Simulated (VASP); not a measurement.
ZnSe:

```
Zn Se
1.0
     0.00000    2.83242    2.77577
     2.83242    0.00000    2.77577
     2.83242    2.83242    0.00000
Zn Se
1 1
Direct
  0.00000 0.00000 0.00000
  0.25000 0.25000 0.25000
```

This cell differs from its parent crystal: uniaxial z strain -2.0%.

Base run:

| Quantity | Value |
| --- | --- |
| Program | VASP 6.6.1 |
| Functional | r2SCAN |
| Potentials or basis | VASP PAW PBE potentials, release 64 (Zn, Se) |
| Cutoff | 520 eV |
| k mesh | 6 × 6 × 6 |
| Occupations | gaussian, width 0.01 eV |
| Spin | no spin polarisation |

Its results: band gap on the k mesh 1.91 eV.

Question: The run is repeated on the same cell with these changes: functional from r2SCAN to HSE06; further incar settings from ALGO = Normal; EDIFF = 1e-08 to ALGO = Normal; EDIFF = 1e-06; NBANDS = 16. What comes out?

Answer: Band gap on the k mesh 2.45 eV.

Cost: of two timed runs behind this (inputs of 2 atoms), the shorter needed 23 min of wall time and the longer 2.3 h, on one MPI rank of Intel Xeon 6975P-C (Granite Rapids) or virtual AMD Turin. The hosts were shared with other jobs, which can slow a run.
